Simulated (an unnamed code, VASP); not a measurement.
## Te in VASP and in the unnamed code

```
CELL_PARAMETERS angstrom
5.43350 0.00000 0.00000
-2.71675 4.70555 0.00000
0.00000 0.00000 3.19481
ATOMIC_POSITIONS crystal
Te 0.00000 0.00000 0.00000
Te 0.33333 0.66667 0.50000
Te 0.66667 0.33333 0.50000
```

Alike in both runs: task single point; functional revPBE; k mesh 8 × 8 × 11; occupations fermi-dirac, width 0.1 eV; no spin polarisation.

|  | VASP | unnamed code |
| --- | --- | --- |
| version | VASP 6.6.1 | unnamed code |
| potentials or method | VASP PAW PBE potentials, release 64 (Te) | plane waves (420 eV) with PAW, scalar-relativistic |
| plane-wave cutoff (eV) | 500 | 420 |
| valence electrons in the cell | 18 | 48 |

```tsv
	VASP	unnamed code	unnamed code less VASP
pressure (GPa)	4.6	4.8	+0.13
traceless stress, the component that is largest in VASP (GPa)	-1.49	-1.49	+0.003
```

VASP's potentials were made for PBE, not for revPBE. VASP's potentials hold 18 valence electrons a cell and the unnamed code's 48, so a difference there can come from the potentials and not from the codes.

Neither program's run includes spin-orbit coupling.

Time and hardware:

- unnamed code: 4.3 s of wall time on 2 threads of an Intel Xeon Platinum 8488C (Sapphire Rapids).

Each time is that of a single run on a host shared with other jobs, which can slow it. A run may also have computed things that aren't shown. The unnamed code was a development build.
